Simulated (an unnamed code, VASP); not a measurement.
RbTaTl2 in VASP and in the unnamed code

```
CELL_PARAMETERS angstrom
3.32294 0.00000 0.00000
-1.66147 2.87775 0.00000
0.00000 0.00000 22.40995
ATOMIC_POSITIONS crystal
Rb 0.00000 0.00000 0.50000
Rb 0.00000 0.00000 0.00000
Ta 0.33333 0.66667 0.75000
Ta 0.66667 0.33333 0.25000
Tl 0.33333 0.66667 0.35993
Tl 0.66667 0.33333 0.85993
Tl 0.66667 0.33333 0.64007
Tl 0.33333 0.66667 0.14007
```

Alike in both runs: functional PBE; k mesh 6 × 6 × 1; occupations gaussian, width 0.1 eV; no spin polarisation.

The unnamed code relaxed the structure, and its values are those at the end. VASP's run is a single point on that final structure, the one shown.

|  | VASP | unnamed code |
| --- | --- | --- |
| version | VASP 6.6.1 | unnamed code |
| potentials or method | VASP PAW PBE potentials, release 64 (Rb_sv, Ta_pv, Tl_d) | scalar-relativistic, plane waves, PAW |
| plane-wave cutoff (eV) | 520 | 420 |
| valence electrons in the cell | 92 | 96 |

|  | VASP | unnamed code | unnamed code less VASP |
| --- | --- | --- | --- |
| gap on the k mesh at the Fermi level (eV) | none | none | - |
| pressure (GPa) | 0.0 | 0.0 | -0.01 |

A gap of «none» marks a metal or a gap that the smearing closes. VASP's potentials hold 92 valence electrons a cell and the unnamed code's 96, so a difference there can come from the potentials and not from the codes.

The k mesh is coarse, so the values compare programs but aren't converged. Neither program's run includes spin-orbit coupling.

Run times:

|  | VASP | unnamed code |
| --- | --- | --- |
| wall time | not given | 73 s |
| run on | 1 core | 1 thread |
| processor | AMD EPYC 9R45 (Zen 5) | Arm Neoverse V2 |
| launch command | `mpirun -np 1 vasp_std > vasp.out` | `dft run input.yaml --threads 1 --pin off --max-ram 2560MiB --backend cpu --events-out ev --progress --plain --runs-dir out` |

Each run was timed once on a shared host, so it is rough. The unnamed code's time covers its whole relaxation, of 16 steps. The unnamed code was a development build. These times show the scale of the cost.
